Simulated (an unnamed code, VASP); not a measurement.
# Two plane-wave programs on ScAsS

```
Sc As S
1.0
     4.47104    0.00000    0.00000
    -2.23552    3.87204    0.00000
     0.00000    0.00000    3.27006
Sc As S
1 1 1
Cartesian
  2.2355 1.2907 0.0000
  0.0000 0.0000 1.6350
  0.0000 2.5814 1.6350
```

Change from the starting cell: species swapped into the GdZnSi type (P-6m2, No. 187).

Alike in both runs: task single point; functional PBE; k mesh 6 × 6 × 6; occupations gaussian, width 0.1 eV; collinear spin.

|  | VASP | unnamed code |
| --- | --- | --- |
| version | VASP 6.6.1 | unnamed code |
| potentials or method | VASP PAW PBE potentials, release 64 (Sc_sv, As, S) | scalar-relativistic, plane waves, PAW |
| plane-wave cutoff (eV) | 500 | 420 |
| valence electrons in the cell | 22 | 32 |

|  | VASP | unnamed code | unnamed code less VASP |
| --- | --- | --- | --- |
| gap on the k mesh at the Fermi level (eV) | none | none | - |
| pressure (GPa) | 0.0 | -0.1 | -0.14 |
| traceless stress, the component that is largest in VASP (GPa) | -0.15 | -0.08 | +0.070 |
| net moment per atom (μB) | 0.00 | 0.00 | 0.000 |

A gap of «none» marks a metal or a gap that the smearing closes. VASP's potentials hold 22 valence electrons a cell and the unnamed code's 32, so a difference there can come from the potentials and not from the codes. The unnamed code's warnings: seeded moment not kept.

Run times:

|  | VASP | unnamed code |
| --- | --- | --- |
| wall time | not given | 29 s |
| run on | 1 core | 1 thread |
| processor | Intel Xeon 8481C | Intel Xeon at 2.5 GHz (Skylake/Cascade Lake) |
| launch command | `mpirun -np 1 vasp_std > vasp.out` | `dft run input.yaml --threads 1 --pin off --max-ram 2560MiB --backend cpu --events-out ev --progress --plain --runs-dir out` |

Each run was timed once on a host shared with other jobs, which can slow it. A run may also have computed things that aren't shown. The unnamed code was a development build. These times show the scale of the cost.
